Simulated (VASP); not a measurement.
Crystal: YSn3.

```
Y Sn
1.0
     0.00000    3.82079    3.82079
     3.82079    0.00000    3.82079
     3.82079    3.82079    0.00000
Y Sn
1 3
Direct
  0.00000 0.00000 0.00000
  0.50000 0.50000 0.50000
  0.25000 0.25000 0.25000
  0.75000 0.75000 0.75000
```

| Quantity | Value |
| --- | --- |
| Program | VASP 6.6.1 |
| Task | relaxation of cell and atoms |
| Functional | PBEsol |
| Potentials or basis | VASP PAW PBE potentials, release 64 (Y_sv, Sn_d) |
| Cutoff | 500 eV |
| k mesh | 4 × 4 × 4 |
| Occupations | methfessel-paxton, width 0.05 eV |
| Spin | no spin polarisation |

At the start: pressure -2.1 GPa; volume 27.89 Å³/atom.

Question: How do energy, volume and symmetry change on relaxing?

Answer: Over 3 steps the energy falls by 6.9 meV/atom and the volume is 26.85 Å³/atom (-3.7 %); space group Fm-3m (No. 225, to 0.1 Å) before and after.

Step by step:
| step | energy change (eV) | largest force (eV/Å) | pressure (GPa) | volume (Å³) |
| --- | --- | --- | --- | --- |
| 1 | 0.0000 | 0.0000 | -2.08 | 111.55 |
| 2 | -0.0233 | 0.0000 | 0.82 | 105.82 |
| 3 | -0.0275 | 0.0000 | 0.03 | 107.39 |

Final structure:
```cif
data_structure
_symmetry_space_group_name_H-M 'P 1'
_symmetry_Int_Tables_number 1
_cell_length_a 5.3352
_cell_length_b 5.3352
_cell_length_c 5.3352
_cell_angle_alpha 60.000
_cell_angle_beta 60.000
_cell_angle_gamma 60.000
_cell_volume 107.39
loop_
_atom_site_label
_atom_site_type_symbol
_atom_site_fract_x
_atom_site_fract_y
_atom_site_fract_z
_atom_site_occupancy
Y1 Y 0.00000 0.00000 0.00000 1
Sn1 Sn 0.50000 0.50000 0.50000 1
Sn2 Sn 0.25000 0.25000 0.25000 1
Sn3 Sn 0.75000 0.75000 0.75000 1
```

Caveat: the PAW data sets were made with another functional, which shifts forces and pressure a little.

Timing: the PBEsol cell relaxation behind this (4 atoms in its input) needed 62 s of wall time on one MPI rank of Intel Xeon 8481C. Command: `mpirun -np 1 vasp_std > vasp.out`. The host was shared with other jobs.
